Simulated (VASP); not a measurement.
# MgAl12 in VASP: single point with PBE

Aim: the single point of MgAl12 with PBE.

Everything below comes from runs of VASP 6.6.1. Logs are shortened: lines on timing, memory, paths and dates and some standing lists are left out, and cuts for length are marked.

### Step 1. The cell of the first run

The cell holds a slab with vacuum, 13 atoms: a = 5.714 Å, b = 5.714 Å, c = 19.675 Å, α = 90.00°, β = 90.00°, γ = 90.00°.

### Step 2. Single point, PBE

The input, INCAR:

```
  ALGO = Normal
  DIPOL = 0.5 0.5 0.327
  EDIFF = 1E-6
  ENCUT = 520
  GGA = PE
  IDIPOL = 3
  ISIF = 2
  ISMEAR = 0
  LASPH = True
  LCHARG = False
  LDIPOL = True
  LREAL = False
  LWAVE = False
  NBANDS = 31
  NELM = 80
  PREC = Accurate
  SIGMA = 0.1
```

The input, KPOINTS:

```
k-points
0
Gamma
  5 5 1
```

The input, POSCAR:

```
MgAl12
1.0
    5.7143028096      0.0000000000      0.0000000000
    0.0000000000      5.7143028096      0.0000000000
    0.0000000000      0.0000000000     19.6750228448
Al Mg
12 1
Direct
    0.2500000000      0.2500000000      0.2033034488
    0.2500000000      0.7500000000      0.2033034488
    0.7500000000      0.2500000000      0.2033034488
    0.7500000000      0.7500000000      0.2033034488
    0.0000000000      0.0000000000      0.3092772439
    0.0000000000      0.5000000000      0.3092772439
    0.5000000000      0.0000000000      0.3092772439
    0.5000000000      0.5000000000      0.3092772439
    0.2333386261      0.2333386261      0.4042672485
    0.2445145487      0.7382014353      0.4203037138
    0.7382014353      0.2445145487      0.4203037138
    0.7450155170      0.7450155170      0.4174100739
    0.3333333333      0.3333333333      0.5342987479
```

Potentials or basis: VASP PAW PBE potentials, release 64 (Al, Mg).

On the command line:

```console
$ cat potpaw_PBE.64/Al/POTCAR potpaw_PBE.64/Mg/POTCAR > POTCAR
$ mpirun -np 1 vasp_std > vasp.out
```

OUTCAR:

```text
EDIFF = 1E-6
   ENCUT = 520
   GGA = PE
   ISIF = 2
   ISMEAR = 0
   LASPH = True
   LREAL = False
   NELM = 80
   PREC = Accurate

 ion  position               nearest neighbor table
   1  0.250  0.250  0.203-   2 2.86   3 2.86   2 2.86   3 2.86   7 2.90   8 2.90   5 2.90   6 2.90

   2  0.250  0.750  0.203-   1 2.86   4 2.86   1 2.86   4 2.86   7 2.90   8 2.90   5 2.90   6 2.90

   3  0.750  0.250  0.203-   1 2.86   4 2.86   4 2.86   1 2.86   7 2.90   8 2.90   5 2.90   6 2.90

   4  0.750  0.750  0.203-   2 2.86   3 2.86   3 2.86   2 2.86   7 2.90   8 2.90   5 2.90   6 2.90

   5  0.000  0.000  0.309-   9 2.65   7 2.86   6 2.86   6 2.86   7 2.86   2 2.90   3 2.90   4 2.90
                             1 2.90  12 2.96  11 2.99  10 2.99
   6  0.000  0.500  0.309-   9 2.76   8 2.86   5 2.86   5 2.86   8 2.86   2 2.90   3 2.90   4 2.90
                             1 2.90  10 2.93  12 2.93  11 3.02
   7  0.500  0.000  0.309-   9 2.76   8 2.86   5 2.86   8 2.86   5 2.86   2 2.90   3 2.90   4 2.90
                             1 2.90  11 2.93  12 2.93  10 3.02
   8  0.500  0.500  0.309-   9 2.85   7 2.86   6 2.86   7 2.86   6 2.86   2 2.90   3 2.90   4 2.90
                             1 2.90  12 2.91  11 2.96  10 2.96
   9  0.233  0.233  0.404-   5 2.65  13 2.68   7 2.76   6 2.76  11 2.85  10 2.85   8 2.85  10 2.90
                            11 2.90
  10  0.245  0.738  0.420-   9 2.85  12 2.86  12 2.86   9 2.90   6 2.93   8 2.96   5 2.99   7 3.02
                            13 3.26
  11  0.738  0.245  0.420-   9 2.85  12 2.86  12 2.86   9 2.90   7 2.93   8 2.96   5 2.99   6 3.02
                            13 3.26
  12  0.745  0.745  0.417-  10 2.86  11 2.86  11 2.86  10 2.86   8 2.91   7 2.93   6 2.93   5 2.96

  13  0.333  0.333  0.534-   9 2.68  10 3.26  11 3.26

  LATTYP: Found a simple tetragonal cell.
 ALAT       =     5.7143028096
 C/A-ratio  =     3.4431186971

  Lattice vectors:

 A1 = (   5.7143028096,   0.0000000000,   0.0000000000)
 A2 = (   0.0000000000,   5.7143028096,   0.0000000000)
 A3 = (   0.0000000000,   0.0000000000,  19.6750228448)

Analysis of symmetry for initial positions (statically):
=====================================================================
 Subroutine PRICEL returns:
 Original cell was already a primitive cell.

 Routine SETGRP: Setting up the symmetry group for a
 simple tetragonal supercell.

 Subroutine GETGRP returns: Found  2 space group operations
 (whereof  2 operations were pure point group operations)
 out of a pool of 16 trial point group operations.

The static configuration has the point symmetry C_1h.

Analysis of symmetry for dynamics (positions and initial velocities):
=====================================================================
 Subroutine PRICEL returns:
 Original cell was already a primitive cell.

 Routine SETGRP: Setting up the symmetry group for a
 simple tetragonal supercell.

 Subroutine GETGRP returns: Found  2 space group operations
 (whereof  2 operations were pure point group operations)
 out of a pool of 16 trial point group operations.

The dynamic configuration has the point symmetry C_1h.

 Subroutine INISYM returns: Found  2 space group operations
 (whereof  2 operations are pure point group operations),
 and found     1 'primitive' translations

----------------------------------------------------------------------------------------

                                     Primitive cell

  volume of cell :     642.4536

  direct lattice vectors                    reciprocal lattice vectors
     5.714302810  0.000000000  0.000000000     0.174999476  0.000000000  0.000000000
     0.000000000  5.714302810  0.000000000     0.000000000  0.174999476  0.000000000
     0.000000000  0.000000000 19.675022845     0.000000000  0.000000000  0.050825862

  length of vectors
     5.714302810  5.714302810 19.675022845     0.174999476  0.174999476  0.050825862

  position of ions in fractional coordinates (direct lattice)
     0.250000000  0.250000000  0.203303449
     0.250000000  0.750000000  0.203303449
     0.750000000  0.250000000  0.203303449
     0.750000000  0.750000000  0.203303449
     0.000000000  0.000000000  0.309277244
     0.000000000  0.500000000  0.309277244
     0.500000000  0.000000000  0.309277244
     0.500000000  0.500000000  0.309277244
     0.233338626  0.233338626  0.404267248
     0.244514549  0.738201435  0.420303714
     0.738201435  0.244514549  0.420303714
     0.745015517  0.745015517  0.417410074
     0.333333333  0.333333333  0.534298748

  ion indices of the primitive-cell ions
   primitive index   ion index
                 1           1
                 2           2
                 3           3
                 4           4
                 5           5
                 6           6
                 7           7
                 8           8
                 9           9
                10          10
                11          11
                12          12
                13          13

----------------------------------------------------------------------------------------

 KPOINTS: k-points

Automatic generation of k-mesh.
 Grid dimensions read from file:
 generate k-points for:    5    5    1

 Generating k-lattice:

  Cartesian coordinates                     Fractional coordinates (reciprocal lattice)
     0.034999895  0.000000000  0.000000000     0.200000000  0.000000000  0.000000000
     0.000000000  0.034999895  0.000000000     0.000000000  0.200000000  0.000000000
     0.000000000  0.000000000  0.050825862     0.000000000  0.000000000  1.000000000

  Length of vectors
     0.034999895  0.034999895  0.050825862

  Shift w.r.t. Gamma in fractional coordinates (k-lattice)
     0.000000000  0.000000000  0.000000000

 Subroutine IBZKPT returns following result:
 ===========================================

 Found      9 irreducible k-points:

 Following reciprocal coordinates:
            Coordinates               Weight
  0.000000  0.000000  0.000000      1.000000
  0.200000  0.000000  0.000000      4.000000
  0.400000  0.000000  0.000000      4.000000
  0.200000  0.200000  0.000000      2.000000
 -0.200000  0.200000  0.000000      2.000000
  0.400000  0.200000  0.000000      4.000000
 -0.200000  0.400000  0.000000      4.000000
  0.400000  0.400000  0.000000      2.000000
 -0.400000  0.400000  0.000000      2.000000
   k-points           NKPTS =      9   k-points in BZ     NKDIM =      9   number of bands    NBANDS=     31
   number of dos      NEDOS =    301   number of ions     NIONS =     13
   total plane-waves  NPLWV = 264600
   dimension x,y,z NGX =    42 NGY =   42 NGZ =  150
   dimension x,y,z NGXF=    84 NGYF=   84 NGZF=  300
   ions per type =              12   1
   NGX,Y,Z   is equivalent  to a cutoff of  12.22, 12.22, 12.67 a.u.
   NGXF,Y,Z  is equivalent  to a cutoff of  24.44, 24.44, 25.35 a.u.
 SYSTEM =  unknown system
   PREC   = accura    normal or accurate (medium, high low for compatibility)
   ISTART =      0    job   : 0-new  1-cont  2-samecut
   ICHARG =      2    charge: 1-file 2-atom 10-const
   ISPIN  =      1    spin polarized calculation?
   LNONCOLLINEAR =      F non collinear calculations
   LSORBIT =      F    spin-orbit coupling
   LASPH  =      T    aspherical Exc in radial PAW
   ENCUT  =  520.0 eV  38.22 Ry    6.18 a.u.  10.62 10.62 36.58*2*pi/ulx,y,z
   NELM   =     80;   NELMIN=  2; NELMDL= -5     # of ELM steps
   EDIFF  = 0.1E-05   stopping-criterion for ELM
   LREAL  =      F    real-space projection
   EDIFFG = 0.1E-04   stopping-criterion for IOM
   NSW    =      0    number of steps for IOM
   IBRION =     -1    ionic relax: 0-MD 1-quasi-New 2-CG
   NFREE  =      0    steps in history (QN), initial steepest desc. (CG)
   ISIF   =      2    stress and relaxation
   ISYM   =      2    0-nonsym 1-usesym 2-fastsym
   POTIM  = 0.5000    time-step for ionic-motion
   TEBEG  =    0.0;   TEEND  =   0.0 temperature during run
   PSTRESS=    0.0 pullay stress
   NELECT =      38.0000    total number of electrons
   NUPDOWN=      -1.0000    fix difference up-down
   EMIN   =  10.00;   EMAX   =-10.00  energy-range for DOS
   EFERMI =   0.00;   METHOD = LEGACY
   ISMEAR =     0;   SIGMA  =   0.10  broadening in eV -4-tet -1-fermi 0-gaus
   EFERMI_NEDOS =   21; number of points for ismear=-14 and -15
   IALGO  =     38    algorithm
   IMIX   =      4    mixing-type and parameters
     AMIX     =   0.40;   BMIX     =  1.00
     AMIX_MAG =   1.60;   BMIX_MAG =  1.00
  volume/ion in A,a.u.               =      49.42       333.50
  Fermi-wavevector in a.u.,A,eV,Ry     =   0.637855  1.205372  5.535657  0.406859
  Thomas-Fermi vector in A             =   1.703001
   LORBIT       =      0    0 simple, 1 ext, 2 COOP (PROOUT), +10 PAW based schemes
   GGA     = PE    functional components
   LHFCALC =     F    Hartree Fock is set to
   AEXX    =    0.0000 exact exchange contribution
   IVDW    =     0    specifies the selected vdW correction
   LEPSILON=     F    determine dielectric tensor
   LRPA    =     F    only Hartree local field effects (RPA)
 non-spin polarized calculation
 Gauss-broadening in eV      SIGMA  =   0.10
  energy-cutoff  :      520.00
  volume of cell :      642.45
 maximum number of plane-waves:     17320
   NGX = 21   NGY = 21   NGZ = 73

 dipolmoment           0.000000      0.000000      0.052377 electrons x Angstroem

 number of electron      38.0000000 magnetization

 dipolmoment           0.000000      0.000000     -0.155904 electrons x Angstroem

 Free energy of the ion-electron system (eV)
  ---------------------------------------------------
  ext. energy  EPLUGINS =         0.00000000
  ---------------------------------------------------
  free energy    TOTEN  =       -41.99034174 eV

  energy without entropy =      -41.98280670  energy(sigma->0) =      -41.98657422

 E-fermi :   0.0850     XC(G=0):  -4.6748

 val. band max:       -0.0068272489   @ k =   0.0000   0.0000   0.0000
 cond. band min:       0.1853587971   @ k =   0.4000   0.0000   0.0000
 fundamental gap:      0.1921860460
 Fermi energy:         0.0849784096

 k-point     1 :       0.0000    0.0000    0.0000
  band No.  band energies     occupation
      1     -10.1280      2.00000
      2      -8.0688      2.00000
      3      -5.8496      2.00000
      4      -5.6403      2.00000
      5      -5.6223      2.00000
      6      -5.6019      2.00000
[... 23 lines left out ...]
     30       2.4557      0.00000
     31       2.8680      0.00000

 k-point     2 :       0.2000    0.0000    0.0000
  band No.  band energies     occupation
      1      -9.9482      2.00000
      2      -7.8928      2.00000
      3      -7.2629      2.00000
      4      -5.5725      2.00000
      5      -5.4404      2.00000
      6      -5.2429      2.00000
[... 23 lines left out ...]
     30       2.6644      0.00000
     31       2.7844      0.00000

 k-point     3 :       0.4000    0.0000    0.0000
  band No.  band energies     occupation
      1      -9.4127      2.00000
      2      -8.5061      2.00000
      3      -7.3557      2.00000
      4      -6.4656      2.00000
      5      -5.0531      2.00000
      6      -4.9228      2.00000
[... 193 lines left out ...]
     30       2.8331      0.00000
     31       2.9684      0.00000

 k-point     9 :      -0.4000    0.4000    0.0000
  band No.  band energies     occupation
      1      -8.7027      2.00000
      2      -7.8487      2.00000
      3      -7.7433      2.00000
      4      -6.9028      2.00000
      5      -6.6423      2.00000
      6      -5.7787      2.00000
[... 23 lines left out ...]
     30       2.8716      0.00000
     31       2.9617      0.00000

------------------------ aborting loop because EDIFF is reached ----------------------------------------

 vacuum level on the upper side and lower side of the slab       (xc-potential included)        -0.795         0.154

  FORCE on cell =-STRESS in cart. coord.  units (eV):
  Direction    XX          YY          ZZ          XY          YZ          ZX
  --------------------------------------------------------------------------------------
  -------------------------------------------------------------------------------------
  Total       -7.6285372     -7.6285372     -0.0642618      0.0842265      0.9440488      0.9440487
  in kB      -19.0243620    -19.0243620     -0.1602587      0.2100476      2.3543080      2.3543079
  external PRESSURE =     -12.7363276 kB  Pullay stress =       0.0000000 kB

 VOLUME and BASIS-vectors are now :
 -----------------------------------------------------------------------------
  energy-cutoff  :      520.00
  volume of cell :      642.45
      direct lattice vectors                 reciprocal lattice vectors
     5.714302810  0.000000000  0.000000000     0.174999476  0.000000000  0.000000000
     0.000000000  5.714302810  0.000000000     0.000000000  0.174999476  0.000000000
     0.000000000  0.000000000 19.675022845     0.000000000  0.000000000  0.050825862

 POSITION                                       TOTAL-FORCE (eV/Angst)
 -----------------------------------------------------------------------------------
      1.42858      1.42858      4.00000        -0.017350     -0.017350      0.092818
      1.42858      4.28573      4.00000        -0.027309      0.037598      0.010956
      4.28573      1.42858      4.00000         0.037598     -0.027309      0.010956
      4.28573      4.28573      4.00000         0.043423      0.043423     -0.110774
      0.00000      0.00000      6.08504        -0.285599     -0.285599     -0.160022
      0.00000      2.85715      6.08504        -0.195725      0.139939      0.014103
      2.85715      0.00000      6.08504         0.139939     -0.195725      0.014103
      2.85715      2.85715      6.08504         0.076409      0.076409      0.142244
      1.33337      1.33337      7.95397        -0.001230     -0.001230     -0.002247
      1.39723      4.21831      8.26949        -0.000429     -0.000188     -0.002484
      4.21831      1.39723      8.26949        -0.000188     -0.000429     -0.002484
      4.25724      4.25724      8.21255        -0.001685     -0.001685      0.000170
      1.90477      1.90477     10.51234         0.232146      0.232146     -0.007340
 -----------------------------------------------------------------------------------
    total drift:                                0.000122      0.000122     -0.000022

  FREE ENERGIE OF THE ION-ELECTRON SYSTEM (eV)
  ---------------------------------------------------
  free  energy   TOTEN  =       -41.9903417395 eV

  energy  without entropy=      -41.9828066978  energy(sigma->0) =      -41.98657422

 vacuum level on the upper side and lower side of the slab         3.157         4.126
```

Run time: 11 min. Hardware: 1 thread of Intel Xeon 8259CL, shared host; peak memory 0.61 GiB.

What came out:

* Free energy: -41.9903 eV
* Largest force: 0.434 eV/Å
* Band gap on the k mesh: zero (bands 19 and 20 overlap by 0.85 eV)

Forces on the atoms (eV/Å):
```
Al  -0.017 -0.017  0.093
Al  -0.027  0.038  0.011
Al   0.038 -0.027  0.011
Al   0.043  0.043 -0.111
Al  -0.286 -0.286 -0.160
Al  -0.196  0.140  0.014
Al   0.140 -0.196  0.014
Al   0.076  0.076  0.142
Al  -0.001 -0.001 -0.002
Al   0.000  0.000 -0.002
Al   0.000  0.000 -0.002
Al  -0.002 -0.002  0.000
Mg   0.232  0.232 -0.007
```

Levels at points of the mesh, in eV from the Fermi level:
```tsv
k point	band 16	band 17	band 18	band 19	band 20	band 21	band 22	band 23
(0.00, 0.00, 0.00)	-1.08	-0.84	-0.53	-0.47	-0.31	-0.22	-0.12	-0.09
```

The gap in the log of VASP goes by the Fermi energy; the results here count the filled bands.